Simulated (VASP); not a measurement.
Zn2BF: relaxation of cell and atoms with PBE

Crystal: Zn2BF.

```xyz
8
Lattice="0.0000 3.6768 3.6768 3.6768 0.0000 3.6768 3.6768 3.6768 0.0000" Properties=species:S:1:pos:R:3 pbc="T T T"
Zn    4.5960    4.5960    4.5960
Zn    2.7576    2.7576    4.5960
Zn    2.7576    4.5960    2.7576
Zn    4.5960    2.7576    2.7576
B     0.0000    0.0000    0.0000
B     1.8384    1.8384    1.8384
F     5.5153    5.5153    5.5153
F     3.6768    3.6768    3.6768
```

The cell was generated, and may not be a known phase.

```yaml
Program: VASP 6.6.1
Task: relaxation of cell and atoms
Functional: PBE
Potentials_or_basis: VASP PAW PBE potentials, release 64 (Zn, B, F)
Cutoff: 600 eV
k_mesh: 3 × 3 × 3
Occupations: gaussian, width 0.15 eV
Spin: no spin polarisation
Dipole_correction: no
Further_INCAR_settings: ALGO = Normal; EDIFF = 1e-07; IBRION = 2; EDIFFG = -0.08; NSW = 36; ISIF = 3
```

The relaxed volume is 23.76 Å³/atom. The relaxed cell is a = 6.454 Å, b = 6.454 Å, c = 6.454 Å, α = 60.00°, β = 60.00°, γ = 60.00°, the space group after relaxing (to 0.1 Å) is Fd-3m (No. 227) and the energy gained by relaxing is 1713.4 meV/atom. The ionic steps are 4, the pressure after relaxing is -0.1 GPa and the band gap on the k mesh is 0.13 eV.

Step by step:
```
step  energy change (eV)  largest force (eV/Å)  pressure (GPa)  volume (Å³)
   1              0.0000                0.0000           84.02        99.42
   2            -12.9443                0.0000           -6.16       225.75
   3            -13.6222                0.0000            2.65       178.84
   4            -13.7070                0.0000           -0.12       190.10
```

Final structure:
```
Zn B F
1.0
     0.00000    4.56371    4.56371
     4.56371    0.00000    4.56371
     4.56371    4.56371    0.00000
Zn B F
4 2 2
Cartesian
  5.7046 5.7046 5.7046
  3.4228 3.4228 5.7046
  3.4228 5.7046 3.4228
  5.7046 3.4228 3.4228
  0.0000 0.0000 0.0000
  2.2819 2.2819 2.2819
  6.8456 6.8456 6.8456
  4.5637 4.5637 4.5637
```

Levels at points of the mesh, in eV from the valence-band top:
```tsv
k point	band 31	band 32	band 33	band 34	band 35	band 36	band 37	band 38
(0.00, 0.00, 0.00)	-2.44	0.00	0.00	0.00	0.13	0.13	0.13	1.27
```

Wall time 110 s on 1 thread of Intel Xeon 8481C, with other jobs on the host, peak memory 0.27 GiB.

Caveat: the k points lie up to 0.40 Å⁻¹ apart in the final cell; the volume moved by over 15 % at a fixed basis, so the end points are rough; an odd mesh through Γ misses points on the zone boundary, where band edges can lie.
